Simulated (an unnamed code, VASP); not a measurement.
## ZnO in VASP and in the unnamed code

```
Zn O
1.0
     3.21393    0.00000    0.00000
    -1.60696    2.78334    0.00000
     0.00000    0.00000    5.29242
Zn O
2 2
Direct
  0.33333 0.66667 0.00420
  0.66667 0.33333 0.50420
  0.33333 0.66667 0.37780
  0.66667 0.33333 0.87780
```

Change from the starting cell: strained cell.

Alike in both runs: task relaxation of the atoms; functional PBEsol; k mesh 9 × 9 × 4; occupations gaussian, width 0.02 eV; no spin polarisation.

|  | VASP | unnamed code |
| --- | --- | --- |
| version | VASP 6.6.1 | unnamed code |
| potentials or method | VASP PAW PBE potentials, release 64 (Zn, O) | scalar-relativistic, plane waves, PAW |
| plane-wave cutoff (eV) | 520 | 420 |
| valence electrons in the cell | 36 | 36 |

|  | VASP | unnamed code | unnamed code less VASP |
| --- | --- | --- | --- |
| gap on the k mesh at the Fermi level, each at its own relaxed structure (eV) | 0.65 | 0.67 | +0.014 |

VASP's potentials were made for PBE, not for PBEsol. The unnamed code's warnings: stress scf threshold loose.

Time and hardware:

|  | VASP | unnamed code |
| --- | --- | --- |
| wall time | not given | 1.5 s |
| run on | 1 core | 8 threads |
| processor | Intel Xeon 8259CL | Intel Xeon Platinum 8488C (Sapphire Rapids) |
| launch command | `mpirun -np 1 vasp_std > vasp.out` | `dft run input.yaml --threads 8 --pin off --max-ram 22528MiB --backend cpu --events-out ev --progress --plain --runs-dir out` |

Each run was timed once on a shared host, so it is rough. The unnamed code's time covers its whole relaxation, of 3 steps. The unnamed code was a development build. These times show the scale of the cost.
